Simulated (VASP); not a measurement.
K2S:

```
K S
1.0
     0.00000    3.70272    3.70272
     3.70272    0.00000    3.70272
     3.70272    3.70272    0.00000
K S
2 1
Direct
  0.25000 0.25000 0.25000
  0.75000 0.75000 0.75000
  0.00000 0.00000 0.00000
```

Base run:

- Program: VASP 6.6.1
- Functional: r2SCAN
- Potentials or basis: VASP PAW PBE potentials, release 64 (K_sv, S)
- Cutoff: 550 eV
- k mesh: 4 × 4 × 4
- Occupations: gaussian, width 0.01 eV
- Spin: no spin polarisation

Its results: band gap on the k mesh 2.76 eV (least direct gap 2.95 eV); pressure 0.0 GPa.

Question: The run is repeated on the same cell with these changes: functional from r2SCAN to HSE06; cutoff from 550 eV to 400 eV. What comes out?

Answer: Band gap on the k mesh 3.31 eV (least direct gap 3.49 eV); pressure 0.2 GPa.

Caveats: the PAW data sets were made with another functional, which shifts forces and pressure a little.

A k mesh can miss the band edges.

Wall-clock times with 3 atoms in the input: r2SCAN single point, 1.7 min; HSE06 single point, 16 min. They ran on one MPI rank of AMD EPYC 7R13 (Zen 3). The times give a sense of scale, and aren't a controlled comparison. The hosts were shared, so the times are rough.
